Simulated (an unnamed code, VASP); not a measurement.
**Two plane-wave programs on AlCu4**

```
Al Cu
1.0
     6.30791    0.00000    0.00000
     0.00000    6.30791    0.00000
     0.00000    0.00000    6.30791
Al Cu
4 16
Direct
  0.43980 0.93980 0.56020
  0.93980 0.56020 0.43980
  0.56020 0.43980 0.93980
  0.06020 0.06020 0.06020
  0.80857 0.30857 0.19143
  0.30857 0.19143 0.80857
  0.19143 0.80857 0.30857
  0.69143 0.69143 0.69143
  0.04775 0.87537 0.70076
  0.29924 0.54775 0.62463
  0.37537 0.79924 0.95225
  0.54775 0.62463 0.29924
  0.79924 0.95225 0.37537
  0.87537 0.70076 0.04775
  0.95225 0.37537 0.79924
  0.70076 0.04775 0.87537
  0.62463 0.29924 0.54775
  0.45225 0.12463 0.20076
  0.20076 0.45225 0.12463
  0.12463 0.20076 0.45225
```

Alike in both runs: functional r2SCAN; k mesh 6 × 6 × 6; occupations gaussian, width 0.1 eV; no spin polarisation.

The unnamed code relaxed the structure, and its values are those at the end. VASP's run is a single point on that final structure, the one shown.

|  | VASP | unnamed code |
| --- | --- | --- |
| version | VASP 6.6.1 | unnamed code |
| potentials or method | VASP PAW PBE potentials, release 64 (Al, Cu) | scalar-relativistic, plane waves, PAW |
| plane-wave cutoff (eV) | 520 | 500 |
| valence electrons in the cell | 188 | 316 |

VASP gave:

```
gap on the k mesh at the Fermi level (eV) : none
pressure (GPa)                            : -3.6
rms of the force components (eV/Å)        : 0.008
```

Which values does the unnamed code return?

gap on the k mesh at the Fermi level (eV): none; pressure (GPa): -4.0; rms of the force components (eV/Å): 0.004.

VASP's potentials were made for PBE, not for r2SCAN. A gap of «none» marks a metal or a gap that the smearing closes. VASP's potentials hold 188 valence electrons a cell and the unnamed code's 316, so a difference there can come from the potentials and not from the codes. The unnamed code's warnings: stress scf threshold loose.

Time and hardware:

|  | unnamed code | VASP |
| --- | --- | --- |
| wall time | 120 s | not given |
| run on | 4 threads | 1 core |
| processor | virtual AMD Turin (Zen 5) | virtual AMD Turin |
| launch command | `dft run input.yaml --threads 4 --pin off --max-ram 10240MiB --backend cpu --events-out ev --progress --plain --runs-dir out` | `mpirun -np 1 vasp_std > vasp.out` |

Each run was timed once on a shared host, so it is rough. The unnamed code's time covers its whole relaxation, of 2 steps. The unnamed code was a development build. These times show the scale of the cost.
